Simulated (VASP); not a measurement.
# Be2CdSe3 (P-3m1) in VASP: relaxation of cell and atoms with PBE

Aim: the relaxation of cell and atoms of Be2CdSe3 with PBE.

Program: VASP 6.6.1. These are calculated values, not measurements. Logs are shortened: lines on timing, memory, paths and dates and some standing lists are left out, and cuts for length are marked.

### Step 1. The cell of the first run

The structure is trigonal, space group P-3m1 (No. 164). The conventional cell has a = 4.278 Å, b = 4.278 Å, c = 8.850 Å, α = 90.00°, β = 90.00°, γ = 120.00°. Be (site symmetry 3m) has 3 Se at 2.61 Å and 3 Cd at 2.84 Å within 3.4 Å. Within 3.0 Å of Cd (site symmetry -3m) lie 2 Se at 2.25 Å and 6 Be at 2.84 Å. Within 2.9 Å of Se (site symmetry 3m) lie 1 Se at 2.18 Å and 1 Cd at 2.25 Å and 3 Be at 2.61 Å. Within 2.9 Å of Se (site symmetry -3m) lie 2 Se at 2.18 Å.

The cell was generated, and may not be a known phase.

### Step 2. Relaxation of cell and atoms, PBE

Input file INCAR:

```
SYSTEM = Be2CdSe3
PREC = Accurate
ENCUT = 600
EDIFF = 1E-7
ISMEAR = 0
SIGMA = 0.15
LREAL = .False.
LASPH = .True.
NELM = 120
ALGO = Normal
ISIF = 3
LWAVE = .False.
LCHARG = .False.
GGA = PE
IBRION = 2
NSW = 36
EDIFFG = -0.08
GGA_COMPAT = .False.
NELMIN = 4
```

Input file KPOINTS:

```
Automatic mesh
0
Gamma
  3 3 2
  0 0 0
```

Input file POSCAR:

```
Be2CdSe3
1.0
    4.2775267900      0.0000000000      0.0000000000
   -2.1387634000      3.7044468700      0.0000000000
    0.0000000000      0.0000000000      8.8500775600
Be Cd Se
2 1 3
Direct
    0.3333333300      0.6666666700      0.1594064500
    0.6666666700      0.3333333300      0.8405935500
    0.0000000000      0.0000000000      0.0000000000
    0.0000000000      0.0000000000      0.2541879100
    0.0000000000      0.0000000000      0.7458120900
    0.0000000000      0.0000000000      0.5000000000
```

Potentials or basis: VASP PAW PBE potentials, release 64 (Be, Cd, Se).

The run is started by

```
cat potpaw_PBE.64/Be/POTCAR potpaw_PBE.64/Cd/POTCAR potpaw_PBE.64/Se/POTCAR > POTCAR
mpirun -np 1 vasp_std > vasp.out
```

OUTCAR:

```text
SYSTEM = Be2CdSe3
   PREC = Accurate
   ENCUT = 600
   EDIFF = 1E-7
   ISMEAR = 0
   LREAL = .False.
   LASPH = .True.
   NELM = 120
   ISIF = 3
   GGA = PE
   IBRION = 2
   NSW = 36
   EDIFFG = -0.08
   NELMIN = 4

 ion  position               nearest neighbor table
   1  0.333  0.667  0.159-   3 2.84   3 2.84   3 2.84
   2  0.667  0.333  0.841-   3 2.84   3 2.84   3 2.84
   3  0.000  0.000  0.000-   4 2.25   5 2.25   1 2.84   2 2.84   2 2.84   1 2.84   2 2.84   1 2.84

   4  0.000  0.000  0.254-   6 2.18   3 2.25
   5  0.000  0.000  0.746-   6 2.18   3 2.25
   6  0.000  0.000  0.500-   4 2.18   5 2.18

  LATTYP: Found a hexagonal cell.
 ALAT       =     4.2775267900
 C/A-ratio  =     2.0689706914

  Lattice vectors:

 A1 = (   4.2775267900,   0.0000000000,   0.0000000000)
 A2 = (  -2.1387634000,   3.7044468700,   0.0000000000)
 A3 = (   0.0000000000,   0.0000000000,   8.8500775600)

Analysis of symmetry for initial positions (statically):
=====================================================================
 Subroutine PRICEL returns:
 Original cell was already a primitive cell.

 Routine SETGRP: Setting up the symmetry group for a
 hexagonal supercell.

 Subroutine GETGRP returns: Found 12 space group operations
 (whereof 12 operations were pure point group operations)
 out of a pool of 24 trial point group operations.

The static configuration has the point symmetry D_3d.

Analysis of symmetry for dynamics (positions and initial velocities):
=====================================================================
 Subroutine PRICEL returns:
 Original cell was already a primitive cell.

 Routine SETGRP: Setting up the symmetry group for a
 hexagonal supercell.

 Subroutine GETGRP returns: Found 12 space group operations
 (whereof 12 operations were pure point group operations)
 out of a pool of 24 trial point group operations.

The dynamic configuration has the point symmetry D_3d.

 Subroutine INISYM returns: Found 12 space group operations
 (whereof 12 operations are pure point group operations),
 and found     1 'primitive' translations

----------------------------------------------------------------------------------------

                                     Primitive cell

  volume of cell :     140.2372

  direct lattice vectors                    reciprocal lattice vectors
[... 89 lines left out ...]
   EMIN   =  10.00;   EMAX   =-10.00  energy-range for DOS
   EFERMI =   0.00;   METHOD = LEGACY
   ISMEAR =     0;   SIGMA  =   0.15  broadening in eV -4-tet -1-fermi 0-gaus
   EFERMI_NEDOS =   21; number of points for ismear=-14 and -15
   IALGO  =     38    algorithm
   IMIX   =      4    mixing-type and parameters
     AMIX     =   0.40;   BMIX     =  1.00
     AMIX_MAG =   1.60;   BMIX_MAG =  1.00
  volume/ion in A,a.u.               =      23.37       157.73
  Fermi-wavevector in a.u.,A,eV,Ry     =   1.020814  1.929059 14.178112  1.042062
  Thomas-Fermi vector in A             =   2.154405
   LORBIT       =      0    0 simple, 1 ext, 2 COOP (PROOUT), +10 PAW based schemes
   GGA     = PE    functional components
   LHFCALC =     F    Hartree Fock is set to
   AEXX    =    0.0000 exact exchange contribution
   IVDW    =     0    specifies the selected vdW correction
   LEPSILON=     F    determine dielectric tensor
   LRPA    =     F    only Hartree local field effects (RPA)
 conjugate gradient relaxation of ions
 non-spin polarized calculation
 Gauss-broadening in eV      SIGMA  =   0.15
  energy-cutoff  :      600.00
  volume of cell :      140.24
 maximum number of plane-waves:      4721
 NGX is ok and might be reduce to    36

--------------------------------------- Ionic step        1  -------------------------------------------

 number of electron      33.9999999 magnetization

 Free energy of the ion-electron system (eV)
  ---------------------------------------------------
  ext. energy  EPLUGINS =         0.00000000
  ---------------------------------------------------
  free energy    TOTEN  =       -12.57629235 eV

  energy without entropy =      -12.52838869  energy(sigma->0) =      -12.55234052

------------------------ aborting loop because EDIFF is reached ----------------------------------------

  FORCE on cell =-STRESS in cart. coord.  units (eV):
  Direction    XX          YY          ZZ          XY          YZ          ZX
  --------------------------------------------------------------------------------------
  -------------------------------------------------------------------------------------
  Total       -6.2412305     -6.2412305     48.3553741      0.0000000      0.0000000      0.0000000
  in kB      -71.3046117    -71.3046119    552.4489403      0.0000001      0.0000000      0.0000000
  external PRESSURE =     136.6132389 kB  Pullay stress =       0.0000000 kB
[... 101 lines left out ...]
  FREE ENERGIE OF THE ION-ELECTRON SYSTEM (eV)
  ---------------------------------------------------
  free  energy   TOTEN  =       -16.4558004823 eV

  energy  without entropy=      -16.3913374036  energy(sigma->0) =      -16.42356894

 E-fermi :   5.3043     XC(G=0): -10.4939

 val. band max:        5.2088489869   @ k =   0.0000   0.0000   0.0000
 cond. band min:       5.3503786990   @ k =   0.3333   0.0000   0.0000
 fundamental gap:      0.1415297121
 Fermi energy:         5.3042789009

 k-point     1 :       0.0000    0.0000    0.0000
  band No.  band energies     occupation
      1     -10.6708      2.00000
      2     -10.3344      2.00000
      3      -9.0964      2.00000
      4      -4.0794      2.00000
      5      -3.6371      2.00000
      6      -3.6371      2.00000
[... 133 lines left out ...]
     20       8.8807      0.00000
     21       9.0149      0.00000

[... ionic steps 4 to 18 ...]

--------------------------------------- Ionic step       19  -------------------------------------------

 number of electron      34.0000007 magnetization

------------------------ aborting loop because EDIFF is reached ----------------------------------------
[... 75 lines left out ...]
--------------------------------------- Ionic step       21  -------------------------------------------

 number of electron      34.0000014 magnetization

 Free energy of the ion-electron system (eV)
  ---------------------------------------------------
  ext. energy  EPLUGINS =         0.00000000
  ---------------------------------------------------
  free energy    TOTEN  =       -18.68104064 eV

  energy without entropy =      -18.59228886  energy(sigma->0) =      -18.63666475

 E-fermi :   3.0678     XC(G=0):  -9.2435

 val. band max:        2.9821353024   @ k =   0.3333   0.3333   0.5000
 cond. band min:       3.0678702566   @ k =   0.3333   0.3333   0.0000
 fundamental gap:      0.0857349542
 Fermi energy:         3.0677707473

 k-point     1 :       0.0000    0.0000    0.0000
  band No.  band energies     occupation
      1     -11.7212      2.00000
      2     -11.5554      2.00000
      3      -9.6678      2.00000
      4      -5.7356      2.00000
      5      -5.5674      2.00000
      6      -5.5674      2.00000
[... 166 lines left out ...]
  FREE ENERGIE OF THE ION-ELECTRON SYSTEM (eV)
  ---------------------------------------------------
  free  energy   TOTEN  =       -18.6810406383 eV

  energy  without entropy=      -18.5922888630  energy(sigma->0) =      -18.63666475

 reached required accuracy - stopping structural energy minimisation
```

OSZICAR:

```text
N       E                     dE             d eps       ncg     rms          rms(c)
DAV:   1     0.218740665777E+03    0.21874E+03   -0.16309E+04   252   0.157E+03
DAV:   2     0.558127772687E+01   -0.21316E+03   -0.20664E+03   282   0.303E+02
DAV:   3    -0.128664293298E+02   -0.18448E+02   -0.18105E+02   344   0.895E+01
[... 294 lines left out ...]
DAV:   6    -0.186810405536E+02   -0.20092E-06   -0.12889E-04   282   0.719E-02    0.260E-02
DAV:   7    -0.186810407233E+02   -0.16970E-06   -0.12605E-05   277   0.221E-02    0.544E-03
DAV:   8    -0.186810407996E+02   -0.76295E-07   -0.21006E-06   277   0.107E-02    0.250E-03
DAV:   9    -0.186810406766E+02    0.12299E-06   -0.72098E-08   177   0.196E-03    0.922E-04
DAV:  10    -0.186810406383E+02    0.38310E-07   -0.24418E-08   156   0.101E-03
  21 F= -.18681041E+02 E0= -.18636665E+02  d E =-.686560E-02
```

CONTCAR:

```text
Be2CdSe3
   1.00000000000000
     3.5658967789221809    0.0000000009929202   -0.0000000000000000
    -1.7829483927693726    3.0881571995226360    0.0000000000000000
    -0.0000000000000000   -0.0000000000000000   11.6584530347434665
  Be              Cd              Se
     2     1     3
Direct
     0.3333333300000021    0.6666666699999979    0.1931138451125370
     0.6666666699999979    0.3333333300000021    0.8068861548874630
     0.0000000000000000    1.0000000000000000    0.0000000000000000
     0.0000000000000000    0.0000000000000000    0.2532419583072995
     0.0000000000000000    0.0000000000000000    0.7467580416927003
     0.0000000000000000    1.0000000000000000    0.5000000000000000

  0.00000000E+00  0.00000000E+00  0.00000000E+00
  0.00000000E+00  0.00000000E+00  0.00000000E+00
  0.00000000E+00  0.00000000E+00  0.00000000E+00
  0.00000000E+00  0.00000000E+00  0.00000000E+00
  0.00000000E+00  0.00000000E+00  0.00000000E+00
  0.00000000E+00  0.00000000E+00  0.00000000E+00
```

Wall time 9.9 min (1 thread of Intel Xeon 8481C, shared host); peak memory 0.32 GiB.

What came out:

| Quantity | Value |
| --- | --- |
| Free energy | -18.6810 eV |
| Relaxed volume | 21.40 Å³/atom |
| Relaxed cell | a = 3.566 Å, b = 3.566 Å, c = 11.658 Å, α = 90.00°, β = 90.00°, γ = 120.00° |
| Space group after relaxing (to 0.1 Å) | P-3m1 (No. 164) |
| Energy gained by relaxing | 1017.5 meV/atom |
| Ionic steps | 21 |
| Pressure after relaxing | -0.4 GPa |
| Largest force after relaxing | 0.064 eV/Å |
| Band gap on the k mesh | zero (bands 17 and 18 overlap by 0.84 eV) |

Forces in eV/Å, atoms in the order of the input:
```
Be   0.000  0.000  0.026
Be   0.000  0.000 -0.026
Cd   0.000  0.000  0.000
Se   0.000  0.000  0.064
Se   0.000  0.000 -0.064
Se   0.000  0.000  0.000
```

Stress tensor (GPa, compression positive):
```
-0.55  0.00  0.00
 0.00 -0.55  0.00
 0.00  0.00  0.03
```

The path:
```
step  energy change (eV)  largest force (eV/Å)  pressure (GPa)  volume (Å³)
   1              0.0000                0.2117           13.66       140.24
   2             -3.3396                1.4642           -9.65       175.70
   3             -3.8795                0.6450           -6.84       160.81
   4             -3.8878                0.7134           -7.42       162.28
   5             -3.8865                0.6790           -7.14       161.54
   6             -5.1574                0.8525           -5.27       140.02
   7             -5.7023                0.8631           -0.98       125.02
   8             -4.2757                0.6935           21.78        97.26
   9             -5.7603                0.8393            0.76       121.17
  10             -5.7717                0.8114            2.27       118.24
  11             -5.9226                0.6587            1.77       119.62
  12             -5.9376                0.5929            1.74       120.04
  13             -6.0282                0.4189            0.06       124.86
  14             -6.0430                0.3243           -0.83       127.89
  15             -6.0611                0.1801            0.06       126.71
  16             -6.0620                0.2379            0.32       126.39
  17             -6.0724                0.1908            0.18       126.90
  18             -6.0770                0.1383            0.05       127.51
  19             -6.0877                0.1167           -0.27       128.15
  20             -6.0979                0.0678           -0.79       129.42
  21             -6.1047                0.0636           -0.36       128.38
```

Final structure:
```
CELL_PARAMETERS angstrom
3.56590 0.00000 0.00000
-1.78295 3.08816 0.00000
0.00000 0.00000 11.65845
ATOMIC_POSITIONS crystal
Be 0.33333 0.66667 0.19311
Be 0.66667 0.33333 0.80689
Cd 0.00000 0.00000 0.00000
Se 0.00000 0.00000 0.25324
Se 0.00000 0.00000 0.74676
Se 0.00000 0.00000 0.50000
```

Caveat: the k points lie up to 0.68 Å⁻¹ apart in the final cell, too coarse for converged energies and pressures of a metal; a cell axis changed by over 15 % at a fixed basis, so the end point is rough; the relaxation stopped at a loose force limit of 0.08 eV/Å, so its end isn't a converged minimum.

The gap in the log of VASP goes by the Fermi energy; the results here count the filled bands.